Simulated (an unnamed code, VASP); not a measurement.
# One calculation of TiAl3, two programs

File INCAR:

```
ALGO     = Fast           # electronic algorithm
EDIFF    = 1E-6           # SCF threshold, eV
ENCUT    = 520            # plane-wave cutoff, eV
GGA      = PE             # functional
ISIF     = 2              # what is computed and relaxed
ISMEAR   = 0              # smearing method
LASPH    = True           # aspherical terms in the spheres
LCHARG   = False          # write CHGCAR
LREAL    = False          # projectors in reciprocal space
LWAVE    = False          # write WAVECAR
NBANDS   = 18             # bands
NELM     = 80             # most SCF steps
PREC     = Accurate       # precision mode
SIGMA    = 0.15           # smearing width, eV
```

KPOINTS

```
k-points
0
Gamma
  16 16 16
```

The input POSCAR:

```
TiAl3
1.0
   -2.0091466764      2.0091466764      4.1581299616
    2.0091466764     -2.0091466764      4.1581299616
    2.0091466764      2.0091466764     -4.1581299616
Ti Al
1 3
Direct
    0.0000000000      0.0000000000      0.0000000000
    0.5000000000      0.5000000000      0.0000000000
    0.7500000000      0.2500000000      0.5000000000
    0.2500000000      0.7500000000      0.5000000000
```

Input for the unnamed code:

```yaml
crystal:
  lattice:
    - [-2.0091466764, 2.0091466764, 4.1581299616]
    - [2.0091466764, -2.0091466764, 4.1581299616]
    - [2.0091466764, 2.0091466764, -4.1581299616]
  atoms:
    - { symbol: Ti, position: [0.0, 0.0, 0.0] }
    - { symbol: Al, position: [0.5, 0.5, 0.0] }
    - { symbol: Al, position: [0.75, 0.25, 0.5] }
    - { symbol: Al, position: [0.25, 0.75, 0.5] }
basis:
  ecutwfc: 520.0
kpoints:
  mp_grid: { grid: [16, 16, 16] }
hamiltonian:
  xc: pbe
  pseudopotentials: { kind: paw, paw: { folder: soft_1 } }
scf:
  occupations: { method: gaussian, width: 0.15 }
output:
  forces: true
  stress: true
  eigenvalues: true
```

Alike in both runs: task single point; functional PBE; k mesh 16 × 16 × 16; occupations gaussian, width 0.15 eV; no spin polarisation.

|  | VASP | unnamed code |
| --- | --- | --- |
| version | VASP 6.6.1 | unnamed code |
| potentials or method | VASP PAW PBE potentials, release 64 (Ti_sv, Al) | scalar-relativistic, plane waves, PAW |
| plane-wave cutoff (eV) | 520 | 520 |
| valence electrons in the cell | 21 | 21 |

```csv
,VASP,unnamed code,unnamed code less VASP
gap on the k mesh at the Fermi level (eV),none,none,-
pressure (GPa),-4.8,-4.8,0.00
"traceless stress, the component that is largest in VASP (GPa)",7.66,7.66,-0.003
```

A gap of «none» marks a metal or a gap that the smearing closes. The functional is the same, so the differences come from potentials, cutoffs and numerics.

Time and hardware:

- unnamed code: 26 s of wall time on 2 threads of an Arm Neoverse N1, started by `dft run input.yaml --threads 2 --pin off --max-ram 4096MiB --backend cpu --events-out ev --progress --plain --runs-dir out`.

Each time is that of a single run on a host shared with other jobs, which can slow it. A run may also have computed things that aren't shown. The unnamed code was a development build.
